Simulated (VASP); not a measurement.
# Si2Ni (Fm-3m) in VASP: further runs, part 2 of 3

VASP 6.6.1. The steps go on from the part before.

## (3) Relaxation of cell and atoms, PBEsol, target pressure 1 GPa, at which the enthalpy is minimised

This run uses another cell than the first one, of 12.93 Å³/atom.

The input, INCAR:

```
PREC = Accurate
ENCUT = 600
EDIFF = 1E-7
ISMEAR = 0
SIGMA = 0.1
LREAL = F
LASPH = T
NELM = 80
ALGO = Normal
ISIF = 3
LWAVE = F
LCHARG = F
GGA = PS
IBRION = 2
NSW = 70
EDIFFG = -0.008
PSTRESS = 10.0
```

The input, KPOINTS:

```
regular mesh
0
Gamma
  14 14 14
```

The input, POSCAR:

```
Si2Ni
1.0
    0.0000000000      2.6869087525      2.6869087525
    2.6869087525      0.0000000000      2.6869087525
    2.6869087525      2.6869087525      0.0000000000
Si Ni
2 1
Direct
    0.2500000000      0.2500000000      0.2500000000
    0.7500000000      0.7500000000      0.7500000000
    0.0000000000      0.0000000000      0.0000000000
```

Potentials or basis: VASP PAW PBE potentials, release 64 (Si, Ni).

The run is started by

```console
cat potpaw_PBE.64/Si/POTCAR potpaw_PBE.64/Ni/POTCAR > POTCAR
mpirun -np 1 vasp_std > vasp.out
```

OUTCAR:

```text
PREC = Accurate
   ENCUT = 600
   EDIFF = 1E-7
   ISMEAR = 0
   LREAL = F
   LASPH = T
   NELM = 80
   ISIF = 3
   GGA = PS
   IBRION = 2
   NSW = 70
   EDIFFG = -0.008
   PSTRESS = 10.0

 ion  position               nearest neighbor table
   1  0.250  0.250  0.250-   3 2.33   3 2.33   3 2.33   3 2.33   2 2.69   2 2.69   2 2.69   2 2.69
                             2 2.69   2 2.69
   2  0.750  0.750  0.750-   3 2.33   3 2.33   3 2.33   3 2.33   1 2.69   1 2.69   1 2.69   1 2.69
                             1 2.69   1 2.69
   3  0.000  0.000  0.000-   1 2.33   2 2.33   2 2.33   2 2.33   2 2.33   1 2.33   1 2.33   1 2.33

  LATTYP: Found a face centered cubic cell.
 ALAT       =     5.3738175050

  Lattice vectors:

 A1 = (   0.0000000000,   2.6869087525,   2.6869087525)
 A2 = (   2.6869087525,   0.0000000000,   2.6869087525)
 A3 = (   2.6869087525,   2.6869087525,   0.0000000000)

Analysis of symmetry for initial positions (statically):
=====================================================================
 Subroutine PRICEL returns:
 Original cell was already a primitive cell.

 Routine SETGRP: Setting up the symmetry group for a
 face centered cubic supercell.

 Subroutine GETGRP returns: Found 48 space group operations
 (whereof 48 operations were pure point group operations)
 out of a pool of 48 trial point group operations.

The static configuration has the point symmetry O_h .

Analysis of symmetry for dynamics (positions and initial velocities):
=====================================================================
 Subroutine PRICEL returns:
 Original cell was already a primitive cell.

 Routine SETGRP: Setting up the symmetry group for a
 face centered cubic supercell.

 Subroutine GETGRP returns: Found 48 space group operations
 (whereof 48 operations were pure point group operations)
 out of a pool of 48 trial point group operations.

The dynamic configuration has the point symmetry O_h .

 Subroutine INISYM returns: Found 48 space group operations
 (whereof 48 operations are pure point group operations),
 and found     1 'primitive' translations

----------------------------------------------------------------------------------------

                                     Primitive cell

  volume of cell :      38.7962

  direct lattice vectors                    reciprocal lattice vectors
     0.000000000  2.686908752  2.686908752    -0.186087451  0.186087451  0.186087451
     2.686908752  0.000000000  2.686908752     0.186087451 -0.186087451  0.186087451
     2.686908752  2.686908752  0.000000000     0.186087451  0.186087451 -0.186087451

  length of vectors
     3.799862799  3.799862799  3.799862799     0.322312919  0.322312919  0.322312919

  position of ions in fractional coordinates (direct lattice)
     0.250000000  0.250000000  0.250000000
     0.750000000  0.750000000  0.750000000
     0.000000000  0.000000000  0.000000000

  ion indices of the primitive-cell ions
   primitive index   ion index
                 1           1
                 2           2
                 3           3

[... 60 lines left out ...]
   NGXF,Y,Z  is equivalent  to a cutoff of  26.25, 26.25, 26.25 a.u.
 SYSTEM =  unknown system
   PREC   = accura    normal or accurate (medium, high low for compatibility)
   ISTART =      0    job   : 0-new  1-cont  2-samecut
   ICHARG =      2    charge: 1-file 2-atom 10-const
   ISPIN  =      1    spin polarized calculation?
   LNONCOLLINEAR =      F non collinear calculations
   LSORBIT =      F    spin-orbit coupling
   LASPH  =      T    aspherical Exc in radial PAW
   ENCUT  =  600.0 eV  44.10 Ry    6.64 a.u.   7.59  7.59  7.59*2*pi/ulx,y,z
   NELM   =     80;   NELMIN=  2; NELMDL= -5     # of ELM steps
   EDIFF  = 0.1E-06   stopping-criterion for ELM
   LREAL  =      F    real-space projection
   EDIFFG = -.8E-02   stopping-criterion for IOM
   NSW    =     70    number of steps for IOM
   IBRION =      2    ionic relax: 0-MD 1-quasi-New 2-CG
   NFREE  =      1    steps in history (QN), initial steepest desc. (CG)
   ISIF   =      3    stress and relaxation
   ISYM   =      2    0-nonsym 1-usesym 2-fastsym
   POTIM  = 0.5000    time-step for ionic-motion
   TEBEG  =    0.0;   TEEND  =   0.0 temperature during run
   PSTRESS=   10.0 pullay stress
   NELECT =      18.0000    total number of electrons
   NUPDOWN=      -1.0000    fix difference up-down
   EMIN   =  10.00;   EMAX   =-10.00  energy-range for DOS
   EFERMI =   0.00;   METHOD = LEGACY
   ISMEAR =     0;   SIGMA  =   0.10  broadening in eV -4-tet -1-fermi 0-gaus
   EFERMI_NEDOS =   21; number of points for ismear=-14 and -15
   IALGO  =     38    algorithm
   IMIX   =      4    mixing-type and parameters
     AMIX     =   0.40;   BMIX     =  1.00
     AMIX_MAG =   1.60;   BMIX_MAG =  1.00
  volume/ion in A,a.u.               =      12.93        87.27
  Fermi-wavevector in a.u.,A,eV,Ry     =   1.267368  2.394978 21.853973  1.606222
  Thomas-Fermi vector in A             =   2.400520
   LORBIT       =      0    0 simple, 1 ext, 2 COOP (PROOUT), +10 PAW based schemes
   GGA     = PS    functional components
   LHFCALC =     F    Hartree Fock is set to
   AEXX    =    0.0000 exact exchange contribution
   IVDW    =     0    specifies the selected vdW correction
   LEPSILON=     F    determine dielectric tensor
   LRPA    =     F    only Hartree local field effects (RPA)
 conjugate gradient relaxation of ions
 non-spin polarized calculation
 Gauss-broadening in eV      SIGMA  =   0.10
  energy-cutoff  :      600.00
  volume of cell :       38.80
 maximum number of plane-waves:      1313
   NGX = 15   NGY = 15   NGZ = 15

--------------------------------------- Ionic step        1  -------------------------------------------

 number of electron      17.9999994 magnetization

 Free energy of the ion-electron system (eV)
  ---------------------------------------------------
  ext. energy  EPLUGINS =         0.00000000
  ---------------------------------------------------
  free energy    TOTEN  =       -18.98141317 eV

  energy without entropy =      -18.97699927  energy(sigma->0) =      -18.97920622

------------------------ aborting loop because EDIFF is reached ----------------------------------------

  FORCE on cell =-STRESS in cart. coord.  units (eV):
  Direction    XX          YY          ZZ          XY          YZ          ZX
  --------------------------------------------------------------------------------------
  -------------------------------------------------------------------------------------
  Total        0.4115778      0.4115778      0.4115778     -0.0000000     -0.0000000      0.0000000
  in kB       16.9970599     16.9970599     16.9970599     -0.0000000     -0.0000000      0.0000000
  external PRESSURE =       6.9970599 kB  Pullay stress =      10.0000000 kB
[... 65 lines left out ...]
--------------------------------------- Ionic step        3  -------------------------------------------

 number of electron      17.9999992 magnetization

 Free energy of the ion-electron system (eV)
  ---------------------------------------------------
  ext. energy  EPLUGINS =         0.00000000
  ---------------------------------------------------
  free energy    TOTEN  =       -18.98281028 eV

  energy without entropy =      -18.97842273  energy(sigma->0) =      -18.98061650

 E-fermi :  10.6163     XC(G=0): -11.7606

 val. band max:       10.5526478937   @ k =   0.4286   0.2857   0.0000
 cond. band min:      10.6316060876   @ k =  -0.2143   0.1429   0.0000
 fundamental gap:      0.0789581938
 Fermi energy:        10.6162717107

 k-point     1 :       0.0000    0.0000    0.0000
  band No.  band energies     occupation
      1      -3.4193      2.00000
      2       5.2618      2.00000
      3       5.2618      2.00000
      4       5.2618      2.00000
      5       6.9728      2.00000
      6       6.9728      2.00000
      7      10.4035      1.99737
      8      12.2993      0.00000
      9      12.2993      0.00000
     10      12.2993      0.00000
     11      12.7956      0.00000
     12      12.7956      0.00000
     13      12.7956      0.00000
[... 354 lines left out ...]
  band No.  band energies     occupation
      1      -2.3107      2.00000
      2       3.7504      2.00000
      3       5.4264      2.00000
      4       5.4680      2.00000
      5       6.4342      2.00000
      6       7.1067      2.00000
      7       8.0788      2.00000
      8       9.2130      2.00000
      9       9.8009      2.00000
     10      10.9933      0.00000
     11      13.5057      0.00000
     12      14.2013      0.00000
     13      14.6921      0.00000

 [... further k-points ...]

------------------------ aborting loop because EDIFF is reached ----------------------------------------

  FORCE on cell =-STRESS in cart. coord.  units (eV):
  Direction    XX          YY          ZZ          XY          YZ          ZX
  --------------------------------------------------------------------------------------
  -------------------------------------------------------------------------------------
  Total        0.2492434      0.2492434      0.2492434      0.0000000      0.0000000     -0.0000000
  in kB       10.2492425     10.2492425     10.2492425      0.0000000      0.0000000     -0.0000000
  external PRESSURE =       0.2492425 kB  Pullay stress =      10.0000000 kB
[... 22 lines left out ...]
  energy  without entropy=      -18.9784227269  energy(sigma->0) =      -18.98061650

  enthalpy is  TOTEN    =       -18.7396280108 eV   P V=        0.2431822661

 reached required accuracy - stopping structural energy minimisation
```

CONTCAR:

```text
Si2Ni
   1.00000000000000
    -0.0000000000000000    2.6907343889177264    2.6907343889177264
     2.6907343889177264   -0.0000000000000000    2.6907343889177264
     2.6907343889177264    2.6907343889177264    0.0000000000000000
  Si              Ni
     2     1
Direct
     0.2500000000000000    0.2500000000000000    0.2500000000000000
     0.7500000000000000    0.7500000000000000    0.7500000000000000
     0.0000000000000000    0.0000000000000000    0.0000000000000000

  0.00000000E+00  0.00000000E+00  0.00000000E+00
  0.00000000E+00  0.00000000E+00  0.00000000E+00
  0.00000000E+00  0.00000000E+00  0.00000000E+00
```

It took 3.1 min on 1 thread of Intel Xeon Platinum 8488C (Sapphire Rapids), shared host; peak memory 0.22 GiB.

Results:

* Free energy: -18.9828 eV
* Relaxed volume: 12.99 Å³/atom
* Relaxed cell: a = 3.805 Å, b = 3.805 Å, c = 3.805 Å, α = 60.00°, β = 60.00°, γ = 60.00°
* Space group after relaxing (to 0.1 Å): Fm-3m (No. 225)
* Energy change on relaxing (the run minimises the enthalpy): -0.5 meV/atom
* Ionic steps: 3
* Pressure after relaxing: 1.0 GPa
* Band gap on the k mesh: zero (bands 9 and 10 overlap by 2.13 eV)

Step by step:
| step | energy change (eV) | largest force (eV/Å) | pressure (GPa) | volume (Å³) |
| --- | --- | --- | --- | --- |
| 1 | 0.0000 | 0.0000 | 1.70 | 38.80 |
| 2 | -0.0020 | 0.0000 | 0.38 | 39.11 |
| 3 | -0.0014 | 0.0000 | 1.02 | 38.96 |

Final structure:
```
CELL_PARAMETERS angstrom
0.00000 2.69073 2.69073
2.69073 0.00000 2.69073
2.69073 2.69073 0.00000
ATOMIC_POSITIONS crystal
Si 0.25000 0.25000 0.25000
Si 0.75000 0.75000 0.75000
Ni 0.00000 0.00000 0.00000
```

Caveat: the cell is relaxed towards a set pressure, so the run minimises the enthalpy, not the energy; the PAW data sets were made with another functional, which shifts forces and pressure a little. Spin polarisation is off, so any magnetic state and its effect on volume and gap are missing.

(Part 2 of 3 ends here.)

The gap in the log of VASP goes by the Fermi energy; the results here count the filled bands.